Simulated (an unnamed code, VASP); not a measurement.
Na in VASP and in the unnamed code

INCAR

```
SYSTEM = Na
PREC = Accurate
ENCUT = 1130
EDIFF = 1E-7
ISMEAR = 0
SIGMA = 0.1
LREAL = .False.
LASPH = .True.
NELM = 120
ALGO = Normal
ISIF = 3
LWAVE = .False.
LCHARG = .False.
GGA = PE
IBRION = 2
NSW = 90
EDIFFG = -0.04
GGA_COMPAT = .False.
NELMIN = 4
```

The input KPOINTS:

```
regular mesh
0
Gamma
  6 6 6
  0 0 0
```

File POSCAR:

```
Na
1.0
    5.0118659100      0.0000000000      0.0000000000
   -2.5059329600      4.3404032000      0.0000000000
    0.0000000000      0.0000000000      3.6481809000
Na
2
Direct
    0.3333333300      0.6666666700      0.5000000000
    0.6666666700      0.3333333300      0.5000000000
```

Input for the unnamed code:

```yaml
crystal:
  lattice:
    - [5.01186591, 0.0, 0.0]
    - [-2.50593296, 4.3404032, 0.0]
    - [0.0, 0.0, 3.6481809]
  atoms:
    - { symbol: Na, position: [0.33333333, 0.66666667, 0.5] }
    - { symbol: Na, position: [0.66666667, 0.33333333, 0.5] }
basis:
  ecutwfc: 420
kpoints:
  mp_grid: { grid: [6, 6, 6] }
hamiltonian:
  xc: pbe
scf:
  occupations: { method: gaussian, width: 0.1 }
  lower_state_search: "off"
output:
  forces: true
  stress: true
  eigenvalues: true
relax:
  adjacent_minimum: "off"
  f_tol: 0.04
  max_steps: 70
  cell: { stress_tol: 0.4 }
```

Alike in both runs: task relaxation of cell and atoms; functional PBE; k mesh 6 × 6 × 6; occupations gaussian, width 0.1 eV; no spin polarisation.

|  | VASP | unnamed code |
| --- | --- | --- |
| version | VASP 6.6.1 | unnamed code |
| potentials or method | VASP PAW PBE potentials, release 64 (Na_sv) | scalar-relativistic, plane waves, PAW |
| plane-wave cutoff (eV) | 1130 | 420 |
| valence electrons in the cell | 18 | 18 |

The unnamed code gave:

- gap on the k mesh at the Fermi level, each at its own relaxed structure (eV): none
- relaxed volume (Å³/atom): 48.04
- relaxed length of the cell vector where the two differ most in proportion (Å): 5.732

**Question.** Which values does VASP return?

**Answer.** gap on the k mesh at the Fermi level, each at its own relaxed structure (eV): none; relaxed volume (Å³/atom): 47.37; relaxed length of the cell vector where the two differ most in proportion (Å): 5.690.

A gap of «none» marks a metal or a gap that the smearing closes.

Noted on VASP's run: the volume moved by over 15 %.

How long it took:

- unnamed code: 21 s of wall time on 1 thread of an Intel Xeon at 2.5 GHz (Skylake/Cascade Lake), started by `dft run input.yaml --threads 1 --pin off --max-ram 2560MiB --backend cpu --events-out ev --progress --plain --runs-dir out`.

Each time is that of a single run on a shared host, so it is rough. The unnamed code's time covers its whole relaxation, of 6 steps. The unnamed code was a development build. These times show the scale of the cost.
